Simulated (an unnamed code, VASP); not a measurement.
**One calculation of Li2ZnO2, two programs**

```
Li Zn O
1.0
     3.54781    0.00000    0.00000
     0.00000    3.54781    0.00000
     0.00000    0.00000    4.81250
Li Zn O
2 1 2
Direct
  0.00000 0.50000 0.50000
  0.50000 0.00000 0.50000
  0.00000 0.00000 0.00000
  0.50000 0.50000 0.24000
  0.50000 0.50000 0.76000
```

Change from the starting cell: species swapped into the CeMg2Si2 type (P4/mmm, No. 123).

Alike in both runs: task relaxation of cell and atoms; functional PBE; k mesh 6 × 6 × 4; occupations gaussian, width 0.1 eV; no spin polarisation.

```csv
,VASP,unnamed code
version,VASP 6.6.1,unnamed code
potentials or method,"VASP PAW PBE potentials, release 64 (Li_sv, Zn, O), cutoff 600 eV","scalar-relativistic, plane waves, PAW"
valence electrons in the cell,30,30
```

|  | VASP | unnamed code | unnamed code less VASP |
| --- | --- | --- | --- |
| gap on the k mesh at the Fermi level, each at its own relaxed structure (eV) | 0.26 | 0.31 | +0.041 |
| relaxed volume (Å³/atom) | 8.89 | 8.88 | -0.009 |
| relaxed cell length with the largest relative difference (Å) | 2.915 | 2.913 | -0.0026 |

Noted on VASP's run: the cutoff is short for stress, so the pressure is rough; the volume moved by over 15 %.

Wall times: PBE cell relaxation in the unnamed code, 14 s on one thread. They ran on Intel Xeon 6975P-C (Granite Rapids). The times give a sense of scale, and aren't a controlled comparison. The hosts were shared, and the unnamed code was a development build.
